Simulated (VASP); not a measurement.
# Ti (P6/mmm) in VASP: single point with LDA

Aim: the single point of Ti with LDA.

Everything below comes from runs of VASP 6.6.1. Logs are shortened: lines on timing, memory, paths and dates and some standing lists are left out, and cuts for length are marked.

## Step 1: The cell of the first run

The structure is hexagonal, space group P6/mmm (No. 191). The conventional cell has a = 4.600 Å, b = 4.600 Å, c = 2.820 Å, α = 90.00°, β = 90.00°, γ = 120.00°. Within 3.7 Å of Ti (site symmetry 6/mmm) lie 14 Ti at 2.82 to 3.01 Å. Ti (site symmetry -6m2) has 11 Ti at 2.66 to 3.01 Å within 3.5 Å.

This isn't the form of Ti at room conditions, which is hcp.

## Step 2: Single point, LDA

File INCAR:

```
SYSTEM = Ti
PREC = Accurate
ENCUT = 500
EDIFF = 1E-6
ISMEAR = -1
SIGMA = 0.1
LREAL = .False.
LASPH = .True.
NELM = 120
ALGO = Normal
ISIF = 2
LWAVE = .False.
LCHARG = .False.
GGA = CA
NBANDS = 25
GGA_COMPAT = .False.
```

File KPOINTS:

```
regular mesh
0
Gamma
  7 7 10
  0 0 0
```

File POSCAR:

```
Ti
1.0
    4.6000000000      0.0000000000      0.0000000000
   -2.3000000000      3.9837168600      0.0000000000
    0.0000000000      0.0000000000      2.8200000000
Ti
3
Direct
    0.0000000000      0.0000000000      0.0000000000
    0.3333333333      0.6666666667      0.5000000000
    0.6666666667      0.3333333333      0.5000000000
```

Potentials or basis: VASP PAW LDA potentials, release 64 (Ti_sv).

Run with:

```bash
$ cat potpaw_LDA.64/Ti_sv/POTCAR > POTCAR
$ mpirun -np 1 vasp_std > vasp.out
```

OUTCAR:

```text
SYSTEM = Ti
   PREC = Accurate
   ENCUT = 500
   EDIFF = 1E-6
   ISMEAR = -1
   LREAL = .False.
   LASPH = .True.
   NELM = 120
   ISIF = 2
   GGA = CA

 ion  position               nearest neighbor table
   1  0.000  0.000  0.000-
   2  0.333  0.667  0.500-   3 2.66   3 2.66   3 2.66
   3  0.667  0.333  0.500-   2 2.66   2 2.66   2 2.66

  LATTYP: Found a hexagonal cell.
 ALAT       =     4.6000000000
 C/A-ratio  =     0.6130434783

  Lattice vectors:

 A1 = (   4.6000000000,   0.0000000000,   0.0000000000)
 A2 = (  -2.3000000000,   3.9837168600,   0.0000000000)
 A3 = (   0.0000000000,   0.0000000000,   2.8200000000)

Analysis of symmetry for initial positions (statically):
=====================================================================
 Subroutine PRICEL returns:
 Original cell was already a primitive cell.

 Routine SETGRP: Setting up the symmetry group for a
 hexagonal supercell.

 Subroutine GETGRP returns: Found 24 space group operations
 (whereof 24 operations were pure point group operations)
 out of a pool of 24 trial point group operations.

The static configuration has the point symmetry D_6h.

Analysis of symmetry for dynamics (positions and initial velocities):
=====================================================================
 Subroutine PRICEL returns:
 Original cell was already a primitive cell.

 Routine SETGRP: Setting up the symmetry group for a
 hexagonal supercell.

 Subroutine GETGRP returns: Found 24 space group operations
 (whereof 24 operations were pure point group operations)
 out of a pool of 24 trial point group operations.

The dynamic configuration has the point symmetry D_6h.

 Subroutine INISYM returns: Found 24 space group operations
 (whereof 24 operations are pure point group operations),
 and found     1 'primitive' translations

----------------------------------------------------------------------------------------

                                     Primitive cell

  volume of cell :      51.6768

  direct lattice vectors                    reciprocal lattice vectors
     4.600000000  0.000000000  0.000000000     0.217391304  0.125510928  0.000000000
    -2.300000000  3.983716860  0.000000000     0.000000000  0.251021856  0.000000000
     0.000000000  0.000000000  2.820000000     0.000000000  0.000000000  0.354609929

  length of vectors
     4.600000000  4.600000002  2.820000000     0.251021856  0.251021856  0.354609929

  position of ions in fractional coordinates (direct lattice)
     0.000000000  0.000000000  0.000000000
     0.333333333  0.666666667  0.500000000
     0.666666667  0.333333333  0.500000000

  ion indices of the primitive-cell ions
   primitive index   ion index
                 1           1
                 2           2
                 3           3

----------------------------------------------------------------------------------------

 KPOINTS: regular mesh

Automatic generation of k-mesh.
 Grid dimensions read from file:
 generate k-points for:    7    7   10

 Generating k-lattice:

  Cartesian coordinates                     Fractional coordinates (reciprocal lattice)
     0.031055901  0.017930133  0.000000000     0.142857143  0.000000000  0.000000000
     0.000000000  0.035860265  0.000000000     0.000000000  0.142857143  0.000000000
     0.000000000  0.000000000  0.035460993     0.000000000  0.000000000  0.100000000

  Length of vectors
     0.035860265  0.035860265  0.035460993

  Shift w.r.t. Gamma in fractional coordinates (k-lattice)
     0.000000000  0.000000000  0.000000000

 Subroutine IBZKPT returns following result:
 ===========================================

 Found     48 irreducible k-points:

 Following reciprocal coordinates:
            Coordinates               Weight
  0.000000  0.000000  0.000000      1.000000
  0.142857 -0.000000  0.000000      6.000000
  0.285714 -0.000000  0.000000      6.000000
  0.428571 -0.000000  0.000000      6.000000
  0.142857  0.142857  0.000000      6.000000
  0.285714  0.142857  0.000000     12.000000
[... 16 lines left out ...]
  0.428571  0.142857  0.200000     12.000000
  0.285714  0.285714  0.200000     12.000000
 [... further k-points ...]
   k-points           NKPTS =     48   k-points in BZ     NKDIM =     48   number of bands    NBANDS=     25
   number of dos      NEDOS =    301   number of ions     NIONS =      3
   total plane-waves  NPLWV =  31104
   dimension x,y,z NGX =    36 NGY =   36 NGZ =   24
   dimension x,y,z NGXF=    72 NGYF=   72 NGZF=   48
   ions per type =               3
   NGX,Y,Z   is equivalent  to a cutoff of  13.01, 13.01, 14.15 a.u.
   NGXF,Y,Z  is equivalent  to a cutoff of  26.02, 26.02, 28.30 a.u.
 SYSTEM =  Ti
   PREC   = accura    normal or accurate (medium, high low for compatibility)
   ISTART =      0    job   : 0-new  1-cont  2-samecut
   ICHARG =      2    charge: 1-file 2-atom 10-const
   ISPIN  =      1    spin polarized calculation?
   LNONCOLLINEAR =      F non collinear calculations
   LSORBIT =      F    spin-orbit coupling
   LASPH  =      T    aspherical Exc in radial PAW
   ENCUT  =  500.0 eV  36.75 Ry    6.06 a.u.   8.39  8.39  5.14*2*pi/ulx,y,z
   NELM   =    120;   NELMIN=  2; NELMDL= -5     # of ELM steps
   EDIFF  = 0.1E-05   stopping-criterion for ELM
   LREAL  =      F    real-space projection
   EDIFFG = 0.1E-04   stopping-criterion for IOM
   NSW    =      0    number of steps for IOM
   IBRION =     -1    ionic relax: 0-MD 1-quasi-New 2-CG
   NFREE  =      0    steps in history (QN), initial steepest desc. (CG)
   ISIF   =      2    stress and relaxation
   ISYM   =      2    0-nonsym 1-usesym 2-fastsym
   POTIM  = 0.5000    time-step for ionic-motion
   TEBEG  =    0.0;   TEEND  =   0.0 temperature during run
   PSTRESS=    0.0 pullay stress
   NELECT =      36.0000    total number of electrons
   NUPDOWN=      -1.0000    fix difference up-down
   EMIN   =  10.00;   EMAX   =-10.00  energy-range for DOS
   EFERMI =   0.00;   METHOD = LEGACY
   ISMEAR =    -1;   SIGMA  =   0.10  broadening in eV -4-tet -1-fermi 0-gaus
   EFERMI_NEDOS =   21; number of points for ismear=-14 and -15
   IALGO  =     38    algorithm
   IMIX   =      4    mixing-type and parameters
     AMIX     =   0.40;   BMIX     =  1.00
     AMIX_MAG =   1.60;   BMIX_MAG =  1.00
  volume/ion in A,a.u.               =      17.23       116.24
  Fermi-wavevector in a.u.,A,eV,Ry     =   1.451255  2.742475 28.655807  2.106142
  Thomas-Fermi vector in A             =   2.568774
   LORBIT       =      0    0 simple, 1 ext, 2 COOP (PROOUT), +10 PAW based schemes
   GGA     = CA    functional components
   LHFCALC =     F    Hartree Fock is set to
   AEXX    =    0.0000 exact exchange contribution
   IVDW    =     0    specifies the selected vdW correction
   LEPSILON=     F    determine dielectric tensor
   LRPA    =     F    only Hartree local field effects (RPA)
 non-spin polarized calculation
  energy-cutoff  :      500.00
  volume of cell :       51.68
 maximum number of plane-waves:      1342
 NGX is ok and might be reduce to    36

 number of electron      35.9999981 magnetization

 Free energy of the ion-electron system (eV)
  ---------------------------------------------------
  ext. energy  EPLUGINS =         0.00000000
  ---------------------------------------------------
  free energy    TOTEN  =       -25.64207524 eV

  energy without entropy =      -25.53270440  energy(sigma->0) =      -25.58738982

 E-fermi :   8.0332     XC(G=0): -11.8228

 val. band max:        8.0089428764   @ k =   0.2857   0.1429   0.1000
 cond. band min:       8.0616083819   @ k =   0.2857   0.1429   0.0000
 fundamental gap:      0.0526655055
 Fermi energy:         8.0332293060

 k-point     1 :       0.0000    0.0000    0.0000
  band No.  band energies     occupation
      1     -48.1044      2.00000
      2     -47.8691      2.00000
      3     -47.7084      2.00000
      4     -24.8047      2.00000
      5     -24.8047      2.00000
      6     -24.7148      2.00000
[... 17 lines left out ...]
     24       9.9061      0.00000
     25       9.9757      0.00000

 k-point     2 :       0.1429   -0.0000    0.0000
  band No.  band energies     occupation
      1     -48.1014      2.00000
      2     -47.8646      2.00000
      3     -47.7163      2.00000
      4     -24.8622      2.00000
      5     -24.8438      2.00000
      6     -24.6557      2.00000
[... 17 lines left out ...]
     24       9.6412      0.00000
     25      10.3546      0.00000

 k-point     3 :       0.2857   -0.0000    0.0000
  band No.  band energies     occupation
      1     -48.0947      2.00000
      2     -47.8507      2.00000
      3     -47.7374      2.00000
      4     -24.9308      2.00000
      5     -24.8444      2.00000
      6     -24.5833      2.00000
[... 17 lines left out ...]
     24       9.9158      0.00000
     25      10.8078      0.00000

 k-point     4 :       0.4286   -0.0000    0.0000
  band No.  band energies     occupation
      1     -48.0897      2.00000
      2     -47.8319      2.00000
      3     -47.7619      2.00000
      4     -24.9699      2.00000
      5     -24.7913      2.00000
      6     -24.5747      2.00000
[... 17 lines left out ...]
     24      10.3222      0.00000
     25      10.4885      0.00000
[... 477 lines left out ...]
 k-point    22 :       0.2857    0.1429    0.2000
  band No.  band energies     occupation
      1     -48.0694      2.00000
      2     -47.8165      2.00000
      3     -47.7354      2.00000
      4     -24.8782      2.00000
      5     -24.8164      2.00000
      6     -24.6610      2.00000
[... 17 lines left out ...]
     24      10.1739      0.00000
     25      10.4822      0.00000

 k-point    23 :       0.4286    0.1429    0.2000
  band No.  band energies     occupation
      1     -48.0679      2.00000
      2     -47.8007      2.00000
      3     -47.7530      2.00000
      4     -24.8908      2.00000
      5     -24.7803      2.00000
      6     -24.7055      2.00000
[... 17 lines left out ...]
     24      10.3321      0.00000
     25      10.6604      0.00000

 k-point    24 :       0.2857    0.2857    0.2000
  band No.  band energies     occupation
      1     -48.0676      2.00000
      2     -47.7931      2.00000
      3     -47.7608      2.00000
      4     -24.8383      2.00000
      5     -24.8148      2.00000
      6     -24.7460      2.00000
[... 17 lines left out ...]
     24      10.5285      0.00000
     25      10.5987      0.00000

 [... further k-points ...]

------------------------ aborting loop because EDIFF is reached ----------------------------------------

  FORCE on cell =-STRESS in cart. coord.  units (eV):
  Direction    XX          YY          ZZ          XY          YZ          ZX
  --------------------------------------------------------------------------------------
  -------------------------------------------------------------------------------------
  Total       -3.1532353     -3.1532353     -2.5245448      0.0000000      0.0000000     -0.0000000
  in kB      -97.7623347    -97.7623348    -78.2705289      0.0000000      0.0000000     -0.0000000
  external PRESSURE =     -91.2650661 kB  Pullay stress =       0.0000000 kB

 VOLUME and BASIS-vectors are now :
 -----------------------------------------------------------------------------
  energy-cutoff  :      500.00
  volume of cell :       51.68
      direct lattice vectors                 reciprocal lattice vectors
     4.600000000  0.000000000  0.000000000     0.217391304  0.125510928  0.000000000
    -2.300000000  3.983716860  0.000000000     0.000000000  0.251021856  0.000000000
     0.000000000  0.000000000  2.820000000     0.000000000  0.000000000  0.354609929

 POSITION                                       TOTAL-FORCE (eV/Angst)
 -----------------------------------------------------------------------------------
      0.00000      0.00000      0.00000        -0.000000      0.000000     -0.000000
     -0.00000      2.65581      1.41000         0.000000     -0.000000      0.000000
      2.30000      1.32791      1.41000        -0.000000      0.000000     -0.000000
 -----------------------------------------------------------------------------------
    total drift:                                0.000000      0.000000     -0.000000

  FREE ENERGIE OF THE ION-ELECTRON SYSTEM (eV)
  ---------------------------------------------------
  free  energy   TOTEN  =       -25.6420752372 eV

  energy  without entropy=      -25.5327043979  energy(sigma->0) =      -25.58738982
```

It took 84 s on 1 thread of Intel Xeon 8481C, shared host; peak memory 0.17 GiB.

What came out:

```yaml
Free_energy: -25.6421 eV
Pressure: -9.1 GPa
Band_gap_on_the_k_mesh: zero (bands 18 and 19 overlap by 0.23 eV)
```

Caveat: the cell stands under tension.

The gap in the log of VASP goes by the Fermi energy; the results here count the filled bands.